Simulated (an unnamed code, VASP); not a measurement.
## Two plane-wave programs on Ca4YB4

```
Ca Y B
1.0
     5.58826    0.00000    0.00000
    -2.79413    4.83958    0.00000
     0.00000    0.00000    7.63888
Ca Y B
4 1 4
Direct
  0.33333 0.66667 0.77007
  0.66667 0.33333 0.22993
  0.33333 0.66667 0.22988
  0.66667 0.33333 0.77012
  0.00000 0.00000 0.00000
  0.50000 0.00000 0.50000
  0.00000 0.50000 0.50000
  0.50000 0.50000 0.50000
  0.00000 0.00000 0.50000
```

Alike in both runs: functional PBE; k mesh 6 × 6 × 4; occupations gaussian, width 0.1 eV; no spin polarisation.

The unnamed code relaxed the structure, and its values are those at the end. VASP's run is a single point on that final structure, the one shown.

```csv
,VASP,unnamed code
version,VASP 6.6.1,unnamed code
potentials or method,"VASP PAW PBE potentials, release 64 (Ca_sv, Y_sv, B)","scalar-relativistic, plane waves, PAW"
plane-wave cutoff (eV),520,420
valence electrons in the cell,63,63
```

VASP gave:

| Quantity | Value |
| --- | --- |
| gap on the k mesh at the Fermi level (eV) | none |
| pressure (GPa) | 0.3 |
| rms of the force components (eV/Å) | 0.009 |

Question: Which values does the unnamed code return?

Answer: gap on the k mesh at the Fermi level (eV): none; pressure (GPa): 0.2; rms of the force components (eV/Å): 0.001.

A gap of «none» marks a metal or a gap that the smearing closes.

How long it took:

|  | unnamed code | VASP |
| --- | --- | --- |
| wall time | 52 s | not given |
| run on | 1 thread | 1 core |
| processor | Intel Xeon Platinum 8581C (Emerald Rapids) | AMD EPYC 9R45 (Zen 5) |
| launch command | `dft run input.yaml --threads 1 --pin off --max-ram 2560MiB --backend cpu --events-out ev --progress --plain --runs-dir out` | `mpirun -np 1 vasp_std > vasp.out` |

Each run was timed once on a shared host, so it is rough. The unnamed code's time covers its whole relaxation, of 9 steps. The unnamed code was a development build.
